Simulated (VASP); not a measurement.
A run of VASP 6.6.1:

Contents of INCAR:

```
PREC     = Accurate       # precision mode
ENCUT    = 520            # plane-wave cutoff, eV
EDIFF    = 1E-6           # SCF threshold, eV
ISMEAR   = -1             # smearing method
SIGMA    = 0.05           # smearing width, eV
LREAL    = Auto         
LASPH    = True           # aspherical terms in the spheres
NELM     = 80             # most SCF steps
ALGO     = Normal         # electronic algorithm
ISIF     = 2              # what is computed and relaxed
LWAVE    = False          # write WAVECAR
LCHARG   = False          # write CHGCAR
GGA      = PS             # functional
ISYM     = 0            
NBANDS   = 186            # bands
```

KPOINTS

```
Automatic mesh
0
Gamma
  1 1 1
  0.25 0.25 0.25
```

POSCAR

```
SrTiO3
1.0
    7.7828210000      0.0000000000      0.0000000000
    0.0000000000      7.7828210000      0.0000000000
    0.0000000000      0.0000000000      7.7828210000
Ti Sr O
8 8 24
Direct
    0.0806320000      0.0455840000      0.9726590000
    0.2589380000      0.2681370000      0.7407180000
    0.2427380000      0.7521980000      0.2641970000
    0.2539810000      0.7621650000      0.7469800000
    0.7526510000      0.2518340000      0.2572060000
    0.7464530000      0.2505780000      0.7647410000
    0.7510210000      0.7599430000      0.2556740000
    0.7524840000      0.7647440000      0.7589250000
    0.9986980000      0.0023490000      0.5043100000
    0.9904110000      0.5340500000      0.9926100000
    0.9805580000      0.5252160000      0.5141560000
    0.5113210000      0.9831990000      0.0179360000
    0.5125540000      0.0025090000      0.5022910000
    0.5090240000      0.5038790000      0.0062040000
    0.5192820000      0.5148980000      0.5062770000
    0.2364840000      0.2683590000      0.2584300000
    0.2733530000      0.1794360000      0.9755060000
    0.1671730000      0.2812780000      0.5337790000
    0.1981950000      0.8284250000      0.9904310000
    0.2592560000      0.7000110000      0.5052330000
    0.6987690000      0.2501750000      0.9936650000
    0.7972810000      0.2449610000      0.4980670000
    0.7582910000      0.7500280000      0.0026340000
    0.7308810000      0.7447590000      0.5072090000
    0.9799840000      0.1432510000      0.1544750000
    0.9917000000      0.1976390000      0.8054340000
    0.9992580000      0.7650030000      0.2842170000
    0.9920500000      0.7623560000      0.7337770000
    0.5275070000      0.2824630000      0.2877560000
    0.4961780000      0.2642660000      0.7046210000
    0.5109890000      0.7151930000      0.2414380000
    0.4911690000      0.7362760000      0.7758190000
    0.2964220000      0.9784630000      0.2848070000
    0.2559020000      0.9938470000      0.7018050000
    0.2402660000      0.5393660000      0.1634220000
    0.2361670000      0.4988000000      0.7943590000
    0.7174960000      0.9916250000      0.2633070000
    0.7200720000      0.9977810000      0.7478950000
    0.8034370000      0.4870130000      0.2458210000
    0.7621700000      0.4934280000      0.7515290000
```

Potentials or basis: VASP PAW PBE potentials, release 64 (Ti_sv, Sr_sv, O).

Run with:

```bash
$ cat potpaw_PBE.64/Ti_sv/POTCAR potpaw_PBE.64/Sr_sv/POTCAR potpaw_PBE.64/O/POTCAR > POTCAR
$ mpirun -np 1 vasp_std > vasp.out
```

Hardware: 1 thread of Intel(R) Xeon(R) Platinum 8375C CPU @ 2.90GHz (Ice Lake) (shared host).

Question: How long does it take, and how much memory?

Answer: Wall time 11 min on 1 thread of Intel(R) Xeon(R) Platinum 8375C CPU @ 2.90GHz (Ice Lake), on a shared host, peak memory 0.62 GiB. Counts: scf iterations 19, k points 4.
